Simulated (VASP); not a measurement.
Runs of VASP 6.6.1 on Ta. The structure is that of space group R-3m (No. 166), or close to it. The cells are those of the table. 

```tsv
cell	further INCAR settings	gap on the mesh (eV)	pressure (GPa)
a = 3.268 Å, angles 115.8°, 1 atom	ALGO = Fast; EDIFF = 1e-06; NBANDS = 12	none	60.5
a = 2.687 Å, angles 101.6°, 1 atom	ALGO = Fast; EDIFF = 1e-06; NBANDS = 12	none	1.9
a = 3.450 Å, angles 117.0°, 1 atom	ALGO = Fast; EDIFF = 1e-06; NBANDS = 12	none	(b)
a = 2.636 Å, angles 95.9°, 1 atom	ALGO = Fast; EDIFF = 1e-06; NBANDS = 12	none	(a)
a = 3.116 Å, angles 114.3°, 1 atom	ALGO = Fast; EDIFF = 1e-07; NBANDS = 12	none	15.4
```

Alike in all rows: task single point; level LDA; potentials or basis VASP PAW LDA potentials, release 64 (Ta_pv); no spin polarisation; k mesh 22 × 22 × 22; cutoff (eV) 520; smearing gaussian 0.15 eV.

Question: Fill in the values left out.

Answer: (a) 10.3; (b) 158.3.

Caveats: spin-orbit coupling is left out, which moves the levels of the heavy elements; the cell stands under pressure (at least some runs); atoms lie so close that the PAW spheres overlap strongly, which falsifies energies and pressures (at least some runs).

A k mesh can miss the band edges, and the runs leave out spin-orbit coupling on Ta.

A gap of «none» marks levels without a gap at the run's occupations.

Cost: 5 timed runs behind this (LDA single point) took 53 s to 2 min of wall time each (median 56 s), on one MPI rank of Intel Xeon 6975P-C (Granite Rapids). Launch command: `mpirun -np 1 vasp_std > vasp.out`. The hosts were shared, so the times are rough.
